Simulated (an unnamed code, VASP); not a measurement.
**HgTe in VASP and in the unnamed code**

```
Hg Te
1.0
     0.00000    3.34849    3.34849
     3.34849    0.00000    3.34849
     3.34849    3.34849    0.00000
Hg Te
1 1
Direct
  0.00000 0.00000 0.00000
  0.75000 0.75000 0.75000
```

Alike in both runs: task single point; functional PBE; k mesh 12 × 12 × 12; occupations fermi-dirac, width 0.15 eV; no spin polarisation.

|  | VASP | unnamed code |
| --- | --- | --- |
| version | VASP 6.6.1 | unnamed code |
| potentials or method | VASP PAW PBE potentials, release 64 (Hg, Te) | scalar-relativistic, plane waves, PAW |
| plane-wave cutoff (eV) | 520 | 420 |
| valence electrons in the cell | 18 | 36 |

|  | VASP | unnamed code | unnamed code less VASP |
| --- | --- | --- | --- |
| gap on the k mesh at the Fermi level (eV) | none | none | - |
| pressure (GPa) | -0.6 | -0.6 | -0.04 |

A gap of «none» marks a metal or a gap that the smearing closes. VASP's potentials hold 18 valence electrons a cell and the unnamed code's 36, so a difference there can come from the potentials and not from the codes.

Spin-orbit coupling is off throughout.

Cost of the runs:

|  | VASP | unnamed code |
| --- | --- | --- |
| wall time | not given | 9.1 s |
| run on | 1 core | 1 thread |
| processor | virtual AMD Turin | Intel Xeon Platinum 8488C (Sapphire Rapids) |
| launch command | `mpirun -np 1 vasp_std > vasp.out` | `dft run input.yaml --threads 1 --pin off --max-ram 3072MiB --backend cpu --events-out ev --progress --plain --runs-dir out` |

Each time is that of a single run on a shared host, so it is rough. A time includes anything else that the run computed. The unnamed code was a development build. These times show the scale of the cost.
